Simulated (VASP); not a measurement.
Wanted: the native input for a VASP 6.6.1 run.

```yaml
Task: single point
Functional: PBE
Potentials_or_basis: VASP PAW PBE potentials, release 64 (F, H)
Cutoff: 520 eV
k_mesh: 1 × 1 × 1
Occupations: fermi-dirac, width 0.05 eV
Spin: no spin polarisation
Dipole_correction: no
Further_INCAR_settings: LREAL = Auto; ALGO = Normal; EDIFF = 1e-06; NBANDS = 56
```

The structure of HF lies in POSCAR:

```
HF
1.0
    6.9795320000      0.0000000000      0.0000000000
    0.0000000000      6.9795320000      0.0000000000
    0.0000000000      0.0000000000      6.9795320000
F H
10 10
Direct
    0.5327004733      0.1850553877      0.2298434909
    0.6258585819      0.4700028598      0.6159295494
    0.1646098907      0.4781552689      0.3978776801
    0.7329861085      0.5950542243      0.2990744938
    0.9229558658      0.2166764190      0.4110877348
    0.9646492057      0.8335515906      0.9134136787
    0.2019906206      0.0395012158      0.1007803962
    0.4025771355      0.6271910495      1.1182411657
    0.8103838481      0.9587605587      0.6224342836
    0.4122912539      0.6948460155      0.7793645763
    0.4109301311      0.1358113982      0.2423658205
    0.6843152234      0.5024405648      0.4798459266
    0.2260036919      0.5186594173      0.2854059556
    0.6054990507      0.5937074291      0.2380102276
    1.0287365972      0.3142617585      0.4172056235
    0.9125540222      0.8848730832      0.7929471489
    0.1056231277     -0.0526826154      0.0586858832
    0.4111593729      0.6508745859      0.9777732948
    0.8699437154      1.0742697361      0.5710984633
    0.4804047034      0.6110438350      0.6824239791
```

The input as run:

INCAR

```
PREC     = Accurate       # precision mode
ENCUT    = 520            # plane-wave cutoff, eV
EDIFF    = 1E-6           # SCF threshold, eV
ISMEAR   = -1             # smearing method
SIGMA    = 0.05           # smearing width, eV
LREAL    = Auto         
LASPH    = True           # aspherical terms in the spheres
NELM     = 100            # most SCF steps
ALGO     = Normal         # electronic algorithm
ISIF     = 2              # what is computed and relaxed
LWAVE    = False          # write WAVECAR
LCHARG   = False          # write CHGCAR
GGA      = PE             # functional
NBANDS   = 56             # bands
```

KPOINTS

```
Automatic mesh
0
Gamma
  1 1 1
```

Potentials or basis: VASP PAW PBE potentials, release 64 (F, H).

Command:

```bash
$ cat potpaw_PBE.64/F/POTCAR potpaw_PBE.64/H/POTCAR > POTCAR
$ mpirun -np 1 vasp_gam > vasp.out
```

Results of the run:

```
Pressure      : -1.0 GPa
Largest force : 1.958 eV/Å
```

Caveat: the k points lie up to 0.90 Å⁻¹ apart.

Run time: 19 s on 1 thread of Intel(R) Xeon(R) 6975P-C (Granite Rapids), with other jobs on the host, peak memory 0.34 GiB.
